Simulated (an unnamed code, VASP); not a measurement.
# One calculation of MnO2, two programs

```
Mn O
1.0
     2.90416    0.00000    0.00000
     0.00000    3.84481    0.00000
     0.00000    0.00000    6.16426
Mn O
2 4
Direct
  0.00000 0.00000 0.65670
  0.50000 0.50000 0.34330
  0.00000 0.50000 0.57820
  0.50000 0.00000 0.42180
  0.00000 0.50000 0.16243
  0.50000 0.00000 0.83757
```

Alike in both runs: task single point; functional PBE; k mesh 12 × 10 × 6; occupations gaussian, width 0.1 eV; no spin polarisation.

|  | VASP | unnamed code |
| --- | --- | --- |
| version | VASP 6.6.1 | unnamed code |
| potentials or method | VASP PAW PBE potentials, release 64 (Mn_pv, O) | scalar-relativistic, plane waves, PAW |
| plane-wave cutoff (eV) | 520 | 420 |
| valence electrons in the cell | 50 | 54 |

```tsv
	VASP	unnamed code	unnamed code less VASP
gap on the k mesh at the Fermi level (eV)	none	none	-
pressure (GPa)	-15.4	-16.2	-0.75
traceless stress, the component that is largest in VASP (GPa)	4.61	4.99	+0.383
rms of the force components (eV/Å)	1.213	1.259	+0.0453
```

Atom by atom the forces differ by 0.046 eV/Å (rms over components). A gap of «none» marks a metal or a gap that the smearing closes. With one functional, cell and mesh, what is left measures potentials, basis and numerics. VASP's potentials hold 50 valence electrons a cell and the unnamed code's 54, so a difference there can come from the potentials and not from the codes.

Cost of the runs:

- unnamed code: 23 s of wall time on 1 thread of an Arm Neoverse V2, started by `dft run input.yaml --threads 1 --pin off --max-ram 2560MiB --backend cpu --events-out ev --progress --plain --runs-dir out`.

Each time is that of a single run on a shared host, so it is rough. A time includes anything else that the run computed. The unnamed code was a development build. These times show the scale of the cost.
